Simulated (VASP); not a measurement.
# H2CI2 in VASP: notebook

Runs on H2CI2. Level: PBE. Tasks: single point.

Everything below comes from runs of VASP 6.6.1. Logs are shortened: lines on timing, memory, paths and dates and some standing lists are left out, and cuts for length are marked.

## (1) The cell of the first run

It takes space group Fmm2 (No. 42, orthorhombic). The conventional cell has a = 7.182 Å, b = 12.912 Å, c = 4.693 Å, α = 90.00°, β = 90.00°, γ = 90.00°. H (site symmetry m) has 1 C at 1.01 Å within 1.4 Å. C (site symmetry mm2) has 2 H at 1.01 Å within 1.4 Å. Within 2.8 Å of I (site symmetry m) lie 1 C at 2.12 Å and 2 H at 2.63 Å.

## (2) Single point, PBE

The input, INCAR:

```
SYSTEM = H2CI2
PREC = Accurate ; ENCUT = 600
EDIFF = 1E-6 ; ISMEAR = 0
SIGMA = 0.01 ; LREAL = .False.
LASPH = .True. ; NELM = 120
ALGO = Normal ; ISIF = 2
LWAVE = .False. ; LCHARG = .False.
GGA = PE ; NBANDS = 18
GGA_COMPAT = .False.
```

The input, KPOINTS:

```
Automatic mesh
0
Gamma
  6 6 6
  0 0 0
```

The input, POSCAR:

```
H2CI2
1.0
    0.0000000000      6.4560000000      2.3465000000
    3.5909500000      0.0000000000      2.3465000000
    3.5909500000      6.4560000000      0.0000000000
H C I
2 1 2
Direct
    0.7537900000      0.9786100000      0.2462100000
    0.9786100000      0.7537900000      0.0213900000
    0.9955200000      0.9955200000      0.0044800000
    0.3808600000      0.1072400000      0.8927600000
    0.1072400000      0.3808600000      0.6191400000
```

Potentials or basis: VASP PAW PBE potentials, release 64 (H, C, I).

Started as:

```
$ cat potpaw_PBE.64/H/POTCAR potpaw_PBE.64/C/POTCAR potpaw_PBE.64/I/POTCAR > POTCAR
$ mpirun -np 1 vasp_std > vasp.out
```

OUTCAR:

```text
SYSTEM = H2CI2
   PREC = Accurate
   ENCUT = 600
   EDIFF = 1E-6
   ISMEAR = 0
   LREAL = .False.
   LASPH = .True.
   NELM = 120
   ISIF = 2
   GGA = PE

 ion  position               nearest neighbor table
   1  0.754  0.979  0.246-   3 1.01
   2  0.979  0.754  0.021-   3 1.01
   3  0.996  0.996  0.004-   1 1.01   2 1.01   4 2.12   5 2.12
   4  0.381  0.107  0.893-   3 2.12   5 3.53
   5  0.107  0.381  0.619-   3 2.12   4 3.53

  LATTYP: Found a face centered orthorhombic cell.
 ALAT       =     4.6930000000
 B/A-ratio  =     1.5303430641
 C/A-ratio  =     2.7513317707

  Lattice vectors:

 A1 = (   3.5909500000,   6.4560000000,   0.0000000000)
 A2 = (   0.0000000000,   6.4560000000,   2.3465000000)
 A3 = (   3.5909500000,   0.0000000000,   2.3465000000)

Analysis of symmetry for initial positions (statically):
=====================================================================
 Subroutine PRICEL returns:
 Original cell was already a primitive cell.

 Routine SETGRP: Setting up the symmetry group for a
 face centered orthorhombic supercell.

 Subroutine GETGRP returns: Found  4 space group operations
 (whereof  4 operations were pure point group operations)
 out of a pool of  8 trial point group operations.

The static configuration has the point symmetry C_2v.

Analysis of symmetry for dynamics (positions and initial velocities):
=====================================================================
 Subroutine PRICEL returns:
 Original cell was already a primitive cell.

 Routine SETGRP: Setting up the symmetry group for a
 face centered orthorhombic supercell.

 Subroutine GETGRP returns: Found  4 space group operations
 (whereof  4 operations were pure point group operations)
 out of a pool of  8 trial point group operations.

The dynamic configuration has the point symmetry C_2v.

 Subroutine INISYM returns: Found  4 space group operations
 (whereof  4 operations are pure point group operations),
 and found     1 'primitive' translations

----------------------------------------------------------------------------------------

                                     Primitive cell

  volume of cell :     108.7986

  direct lattice vectors                    reciprocal lattice vectors
     0.000000000  6.456000000  2.346500000    -0.139238920  0.077447336  0.213083316
     3.590950000  0.000000000  2.346500000     0.139238920 -0.077447336  0.213083316
     3.590950000  6.456000000  0.000000000     0.139238920  0.077447336 -0.213083316

  length of vectors
     6.869206523  4.289636832  7.387479807     0.266064026  0.266064026  0.266064026

  position of ions in fractional coordinates (direct lattice)
     0.753790000  0.978610000  0.246210000
     0.978610000  0.753790000  0.021390000
     0.995520000  0.995520000  0.004480000
     0.380860000  0.107240000  0.892760000
     0.107240000  0.380860000  0.619140000

  ion indices of the primitive-cell ions
   primitive index   ion index
                 1           1
                 2           2
                 3           3
                 4           4
                 5           5

----------------------------------------------------------------------------------------

 KPOINTS: Automatic mesh

Automatic generation of k-mesh.
 Grid dimensions read from file:
 generate k-points for:    6    6    6

 Generating k-lattice:

  Cartesian coordinates                     Fractional coordinates (reciprocal lattice)
    -0.023206487  0.012907889  0.035513886     0.166666667  0.000000000  0.000000000
     0.023206487 -0.012907889  0.035513886     0.000000000  0.166666667  0.000000000
     0.023206487  0.012907889 -0.035513886     0.000000000  0.000000000  0.166666667

  Length of vectors
     0.044344004  0.044344004  0.044344004

  Shift w.r.t. Gamma in fractional coordinates (k-lattice)
     0.000000000  0.000000000  0.000000000

 Subroutine IBZKPT returns following result:
 ===========================================

 Found     46 irreducible k-points:

 Following reciprocal coordinates:
            Coordinates               Weight
  0.000000  0.000000  0.000000      1.000000
  0.166667  0.000000  0.000000      8.000000
  0.333333 -0.000000 -0.000000      8.000000
  0.500000  0.000000  0.000000      4.000000
  0.166667  0.166667  0.000000      2.000000
  0.333333  0.166667  0.000000      8.000000
[... 16 lines left out ...]
 -0.166667  0.166667  0.166667      8.000000
  0.500000  0.333333  0.166667      4.000000
 [... further k-points ...]
   k-points           NKPTS =     46   k-points in BZ     NKDIM =     46   number of bands    NBANDS=     18
   number of dos      NEDOS =    301   number of ions     NIONS =      5
   total plane-waves  NPLWV = 120960
   dimension x,y,z NGX =    56 NGY =   36 NGZ =   60
   dimension x,y,z NGXF=   112 NGYF=   72 NGZF=  120
   ions per type =               2   1   2
   NGX,Y,Z   is equivalent  to a cutoff of  13.55, 13.95, 13.50 a.u.
   NGXF,Y,Z  is equivalent  to a cutoff of  27.11, 27.90, 27.00 a.u.
 SYSTEM =  H2CI2
   PREC   = accura    normal or accurate (medium, high low for compatibility)
   ISTART =      0    job   : 0-new  1-cont  2-samecut
   ICHARG =      2    charge: 1-file 2-atom 10-const
   ISPIN  =      1    spin polarized calculation?
   LNONCOLLINEAR =      F non collinear calculations
   LSORBIT =      F    spin-orbit coupling
   LASPH  =      T    aspherical Exc in radial PAW
   ENCUT  =  600.0 eV  44.10 Ry    6.64 a.u.  13.72  8.57 14.75*2*pi/ulx,y,z
   NELM   =    120;   NELMIN=  2; NELMDL= -5     # of ELM steps
   EDIFF  = 0.1E-05   stopping-criterion for ELM
   LREAL  =      F    real-space projection
   EDIFFG = 0.1E-04   stopping-criterion for IOM
   NSW    =      0    number of steps for IOM
   IBRION =     -1    ionic relax: 0-MD 1-quasi-New 2-CG
   NFREE  =      0    steps in history (QN), initial steepest desc. (CG)
   ISIF   =      2    stress and relaxation
   ISYM   =      2    0-nonsym 1-usesym 2-fastsym
   POTIM  = 0.5000    time-step for ionic-motion
   TEBEG  =    0.0;   TEEND  =   0.0 temperature during run
   PSTRESS=    0.0 pullay stress
   NELECT =      20.0000    total number of electrons
   NUPDOWN=      -1.0000    fix difference up-down
   EMIN   =  10.00;   EMAX   =-10.00  energy-range for DOS
   EFERMI =   0.00;   METHOD = LEGACY
   ISMEAR =     0;   SIGMA  =   0.01  broadening in eV -4-tet -1-fermi 0-gaus
   EFERMI_NEDOS =   21; number of points for ismear=-14 and -15
   IALGO  =     38    algorithm
   IMIX   =      4    mixing-type and parameters
     AMIX     =   0.40;   BMIX     =  1.00
     AMIX_MAG =   1.60;   BMIX_MAG =  1.00
  volume/ion in A,a.u.               =      21.76       146.84
  Fermi-wavevector in a.u.,A,eV,Ry     =   0.930844  1.759041 11.789054  0.866471
  Thomas-Fermi vector in A             =   2.057275
   LORBIT       =      0    0 simple, 1 ext, 2 COOP (PROOUT), +10 PAW based schemes
   GGA     = PE    functional components
   LHFCALC =     F    Hartree Fock is set to
   AEXX    =    0.0000 exact exchange contribution
   IVDW    =     0    specifies the selected vdW correction
   LEPSILON=     F    determine dielectric tensor
   LRPA    =     F    only Hartree local field effects (RPA)
 non-spin polarized calculation
 Gauss-broadening in eV      SIGMA  =   0.01
  energy-cutoff  :      600.00
  volume of cell :      108.80
 maximum number of plane-waves:      3664
   NGX = 27   NGY = 17   NGZ = 29

 number of electron      19.9999999 magnetization

 Free energy of the ion-electron system (eV)
  ---------------------------------------------------
  ext. energy  EPLUGINS =         0.00000000
  ---------------------------------------------------
  free energy    TOTEN  =       -18.27977944 eV

  energy without entropy =      -18.27977944  energy(sigma->0) =      -18.27977944

 E-fermi :   1.7724     XC(G=0):  -7.9616

 val. band max:        1.6540516429   @ k =   0.0000   0.0000   0.0000
 cond. band min:       4.5629507468   @ k =   0.1667   0.1667   0.0000
 fundamental gap:      2.9088991039
 Fermi energy:         1.7723590622

 k-point     1 :       0.0000    0.0000    0.0000
  band No.  band energies     occupation
      1     -12.6701      2.00000
      2     -10.0581      2.00000
      3      -8.6234      2.00000
      4      -3.7923      2.00000
      5      -3.1783      2.00000
      6      -1.6325      2.00000
[... 10 lines left out ...]
     17      10.5623      0.00000
     18      10.5809      0.00000

 k-point     2 :       0.1667    0.0000    0.0000
  band No.  band energies     occupation
      1     -12.6012      2.00000
      2     -10.0652      2.00000
      3      -8.6188      2.00000
      4      -3.8856      2.00000
      5      -3.1930      2.00000
      6      -1.8061      2.00000
[... 10 lines left out ...]
     17      10.5994      0.00000
     18      11.0439      0.00000

 k-point     3 :       0.3333   -0.0000   -0.0000
  band No.  band energies     occupation
      1     -12.4536      2.00000
      2     -10.0722      2.00000
      3      -8.6467      2.00000
      4      -4.0685      2.00000
      5      -3.0970      2.00000
      6      -2.1130      2.00000
[... 10 lines left out ...]
     17      11.0178      0.00000
     18      11.6179      0.00000

 k-point     4 :       0.5000    0.0000    0.0000
  band No.  band energies     occupation
      1     -12.3739      2.00000
      2     -10.0724      2.00000
      3      -8.6804      2.00000
      4      -4.1498      2.00000
      5      -2.9962      2.00000
      6      -2.2253      2.00000
[... 375 lines left out ...]
      4      -4.2738      2.00000
      5      -3.0587      2.00000
      6      -2.1769      2.00000
[... 10 lines left out ...]
     17      10.6065      0.00000
     18      11.7656      0.00000

 k-point    23 :      -0.1667    0.1667    0.1667
  band No.  band energies     occupation
      1     -12.4952      2.00000
      2      -9.9865      2.00000
      3      -8.6089      2.00000
      4      -4.1977      2.00000
      5      -3.1787      2.00000
      6      -1.9055      2.00000
[... 10 lines left out ...]
     17       9.8848      0.00000
     18      11.8218      0.00000

 k-point    24 :       0.5000    0.3333    0.1667
  band No.  band energies     occupation
      1     -12.3259      2.00000
      2     -10.0578      2.00000
      3      -8.5950      2.00000
      4      -4.3805      2.00000
      5      -2.9033      2.00000
      6      -2.1678      2.00000
[... 10 lines left out ...]
     17      11.2656      0.00000
     18      11.5489      0.00000

 [... further k-points ...]

------------------------ aborting loop because EDIFF is reached ----------------------------------------

  FORCE on cell =-STRESS in cart. coord.  units (eV):
  Direction    XX          YY          ZZ          XY          YZ          ZX
  --------------------------------------------------------------------------------------
  -------------------------------------------------------------------------------------
  Total        5.9203210      1.8604853      3.2660344      0.0000000      0.0000000      0.0000000
  in kB       87.1831195     27.3976547     48.0958825      0.0000000      0.0000000      0.0000000
  external PRESSURE =      54.2255523 kB  Pullay stress =       0.0000000 kB

 VOLUME and BASIS-vectors are now :
 -----------------------------------------------------------------------------
  energy-cutoff  :      600.00
  volume of cell :      108.80
      direct lattice vectors                 reciprocal lattice vectors
     0.000000000  6.456000000  2.346500000    -0.139238920  0.077447336  0.213083316
     3.590950000  0.000000000  2.346500000     0.139238920 -0.077447336  0.213083316
     3.590950000  6.456000000  0.000000000     0.139238920  0.077447336 -0.213083316

 POSITION                                       TOTAL-FORCE (eV/Angst)
 -----------------------------------------------------------------------------------
      4.39827      6.45600      4.06508         3.085919     -0.000000     -1.706078
      2.78363      6.45600      4.06508        -3.085919     -0.000000     -1.706078
      3.59095      6.45600      4.67198         0.000000     -0.000000      3.069386
      3.59095      8.22249      1.14533         0.000000      0.414261      0.171385
      3.59095      4.68951      1.14533         0.000000     -0.414261      0.171385
 -----------------------------------------------------------------------------------
    total drift:                               -0.000001     -0.000003      0.000388

  FREE ENERGIE OF THE ION-ELECTRON SYSTEM (eV)
  ---------------------------------------------------
  free  energy   TOTEN  =       -18.2797794415 eV

  energy  without entropy=      -18.2797794415  energy(sigma->0) =      -18.27977944
```

Wall time 3 min (1 thread of Intel Xeon 8481C, shared host); peak memory 0.4 GiB.

Results:

| Item | Value |
| --- | --- |
| Free energy | -18.2798 eV |
| Pressure | 5.4 GPa |
| Largest force | 3.526 eV/Å |
| Band gap on the k mesh | 2.91 eV (least direct gap 3.00 eV) |

Forces on the atoms (eV/Å):
```
H    3.086  0.000 -1.706
H   -3.086  0.000 -1.706
C    0.000  0.000  3.069
I    0.000  0.414  0.171
I    0.000 -0.414  0.171
```

Levels at points of the mesh, in eV from the valence-band top:
| k point | band 6 | band 7 | band 8 | band 9 | band 10 | band 11 | band 12 | band 13 | band 14 | band 15 |
| --- | --- | --- | --- | --- | --- | --- | --- | --- | --- | --- |
| (0.00, 0.00, 0.00) | -3.29 | -1.04 | -0.23 | -0.10 | 0.00 | 3.06 | 4.89 | 5.40 | 6.08 | 7.67 |
| (0.50, 0.00, 0.00) | -3.88 | -1.77 | -1.05 | -0.62 | -0.23 | 3.55 | 4.69 | 5.77 | 6.86 | 7.88 |
| (0.50, 0.50, 0.00) | -3.77 | -2.20 | -1.65 | -0.72 | -0.59 | 3.10 | 4.03 | 6.85 | 7.52 | 8.37 |
| (0.50, 0.00, 0.50) | -3.92 | -1.31 | -0.48 | -0.19 | -0.07 | 2.93 | 4.45 | 6.76 | 6.85 | 7.14 |
| (0.00, 0.50, 0.50) | -3.51 | -1.58 | -1.38 | -1.15 | -0.41 | 3.33 | 4.40 | 6.41 | 6.70 | 6.77 |

Caveat: the stress differs along the axes, from 3 to 9 GPa; this functional lacks dispersion, which holds the molecules together, so the pressure and a relaxed volume are unreliable; spin-orbit coupling is left out, which moves the levels of the heavy elements; forces of over 1 eV/Å act on the atoms, so gaps and moduli don't describe the material at rest.

## (3) Single point, PBE

The input, INCAR:

```
SYSTEM = H2CI2
PREC = Accurate
ENCUT = 600
EDIFF = 1E-6
ISMEAR = 0
SIGMA = 0.01
LREAL = .FALSE.
LASPH = .TRUE.
NELM = 120
ALGO = Normal
ISIF = 2
LWAVE = .FALSE.
LCHARG = .FALSE.
GGA = PE
NBANDS = 18
GGA_COMPAT = .FALSE.
```

The input, KPOINTS:

```
Automatic mesh
0
G
  6 6 6
  0 0 0
```

POSCAR: that of step 2 with these lines changed.

```diff
@@ -12,2 +12,2 @@
     0.3808600000      0.1072400000      0.8927600000
-    0.1072400000      0.3808600000      0.6191400000
+    0.1080144734      0.3800855266      0.6199144734
```

Potentials or basis: VASP PAW PBE potentials, release 64 (H, C, I).

Started as:

```
$ cat potpaw_PBE.64/H/POTCAR potpaw_PBE.64/C/POTCAR potpaw_PBE.64/I/POTCAR > POTCAR
$ mpirun -np 1 vasp_std > vasp.out
```

It took 3.7 min on 1 thread of Intel Xeon 8481C, shared host; peak memory 0.44 GiB.

The run converged. Its results:

- Free energy: -18.2751 eV
- Pressure: 5.6 GPa
- Largest force: 3.525 eV/Å
- Band gap on the k mesh: 2.92 eV (least direct gap 3.02 eV)

Forces on the atoms (eV/Å):
```
H    3.082  0.009 -1.710
H   -3.082  0.009 -1.710
C    0.000  0.071  3.021
I    0.000  0.439  0.170
I    0.000 -0.527  0.230
```

Stress tensor (GPa, compression positive):
```
 8.71  0.00  0.00
 0.00  3.06 -0.17
 0.00 -0.17  4.92
```

Levels at points of the mesh, in eV from the valence-band top:
| k point | band 8 | band 9 | band 10 | band 11 | band 12 | band 13 |
| --- | --- | --- | --- | --- | --- | --- |
| (0.00, 0.00, 0.00) | -0.23 | -0.09 | 0.00 | 3.08 | 4.91 | 5.40 |
| (0.50, 0.00, 0.00) | -1.05 | -0.62 | -0.23 | 3.59 | 4.69 | 5.76 |
| (0.00, 0.50, 0.00) | -1.05 | -0.62 | -0.23 | 3.56 | 4.71 | 5.76 |
| (0.50, 0.50, 0.00) | -1.65 | -0.72 | -0.58 | 3.12 | 4.05 | 6.86 |
| (0.50, 0.00, 0.50) | -0.48 | -0.19 | -0.07 | 2.95 | 4.46 | 6.76 |
| (0.00, 0.50, 0.50) | -1.38 | -1.16 | -0.40 | 3.35 | 4.42 | 6.42 |

Caveat: the stress differs along the axes, from 3 to 9 GPa; this functional lacks dispersion, which holds the molecules together, so the pressure and a relaxed volume are unreliable; spin-orbit coupling is left out, which moves the levels of the heavy elements; forces of over 1 eV/Å act on the atoms, so gaps and moduli don't describe the material at rest. A k mesh can miss the band edges.
